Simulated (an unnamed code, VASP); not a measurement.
# One calculation of BN, two programs

File INCAR:

```
SYSTEM = BN
PREC = Accurate
ENCUT = 600
EDIFF = 1E-6
ISMEAR = 0
SIGMA = 0.05
LREAL = .False.
LASPH = .True.
NELM = 120
ALGO = Normal
ISIF = 2
LWAVE = .False.
LCHARG = .False.
NBANDS = 11
GGA_COMPAT = .False.
```

The input KPOINTS:

```
regular mesh
0
Gamma
  12 12 12
  0 0 0
```

POSCAR

```
BN
1.0
    0.0000000000      1.8589534329      1.8589534329
    1.8589534329      0.0000000000      1.8589534329
    1.8589534329      1.8589534329      0.0000000000
B N
1 1
Direct
    0.0000000000      0.0000000000      0.0000000000
    0.7500000000      0.7500000000      0.7500000000
```

Input for the unnamed code:

```yaml
crystal:
  lattice:
    - [0.0, 1.8589534329, 1.8589534329]
    - [1.8589534329, 0.0, 1.8589534329]
    - [1.8589534329, 1.8589534329, 0.0]
  atoms:
    - { symbol: B, position: [0.0, 0.0, 0.0] }
    - { symbol: "N", position: [0.75, 0.75, 0.75] }
basis:
  ecutwfc: 520.0
kpoints:
  mp_grid: { grid: [12, 12, 12] }
hamiltonian:
  xc: lda
  pseudopotentials: { kind: paw, paw: { folder: soft_1 } }
scf:
  occupations: { method: gaussian, width: 0.05 }
output:
  forces: true
  stress: true
  eigenvalues: true
  write_density: true
  write_potential: true
  elf: true
  volumetric_format: npy
```

Alike in both runs: task single point; functional LDA; k mesh 12 × 12 × 12; occupations gaussian, width 0.05 eV; no spin polarisation.

|  | VASP | unnamed code |
| --- | --- | --- |
| version | VASP 6.6.1 | unnamed code |
| potentials or method | VASP PAW LDA potentials, release 64 (B, N) | scalar-relativistic, plane waves, PAW |
| plane-wave cutoff (eV) | 600 | 520 |
| valence electrons in the cell | 8 | 8 |

The unnamed code gave:

```
gap on the k mesh at the Fermi level (eV) : 4.25
least direct gap on the mesh (eV)         : 8.29
```

Question: What did VASP give for the same quantities?

Answer: gap on the k mesh at the Fermi level (eV): 4.24; least direct gap on the mesh (eV): 8.29.

The unnamed code warns that its potentials were made for another functional, while VASP's fit it. LDA's correlation is that of Perdew and Zunger in VASP and of Perdew and Wang (1992) in the unnamed code.

Run times:

|  | unnamed code | VASP |
| --- | --- | --- |
| wall time | 2.9 s | not given |
| run on | 1 thread | 1 core |
| processor | Arm Neoverse N1 | AMD EPYC 7R13 |
| launch command | `dft run input.yaml --threads 1 --pin off --max-ram 2048MiB --backend cpu --events-out ev --progress --plain --runs-dir out` | `mpirun -np 1 vasp_std > vasp.out` |

Each time is that of a single run on a host shared with other jobs, which can slow it. A run may also have computed things that aren't shown. The unnamed code was a development build.
